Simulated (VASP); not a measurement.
Crystal: Fe.

```xyz
2
Lattice="0.0000 -2.9280 0.0000 -1.4640 1.4640 -1.4640 2.9280 0.0000 -2.9280" Properties=species:S:1:pos:R:3 pbc="T T T"
Fe    0.0000    0.0000    0.0000
Fe    1.4640   -1.4640   -1.4640
```

Base run:

| Item | Value |
| --- | --- |
| Program | VASP 6.6.1 |
| Functional | PBEsol |
| Potentials or basis | VASP PAW PBE potentials, release 64 (Fe) |
| Cutoff | 600 eV |
| k mesh | 10 × 12 × 6 |
| Occupations | fermi-dirac, width 0.1 eV |
| Spin | no spin polarisation |

Its results: pressure -38.4 GPa.

Question: The run is repeated on the same cell with these changes: spin from no spin polarisation to collinear spin, ferromagnetic start; further incar settings from ALGO = Normal; EDIFF = 1e-06; NBANDS = 15; ISYM = 0 to ALGO = Normal; EDIFF = 1e-06; NBANDS = 19; ISYM = 0. What comes out?

Answer: Pressure -20.8 GPa; net moment 4.84 μB per cell; site moments Fe +2.43 μB.

Caveats: the cell stands under tension; the PAW data sets were made with another functional, which shifts forces and pressure a little.

Cost: of two timed runs behind this (PBEsol single point; inputs of 2 atoms), the shorter took 2.2 min of wall time and the longer 5.7 min, on one MPI rank of virtual AMD Turin. Launch command: `mpirun -np 1 vasp_std > vasp.out`. The hosts were shared, so the times are rough.
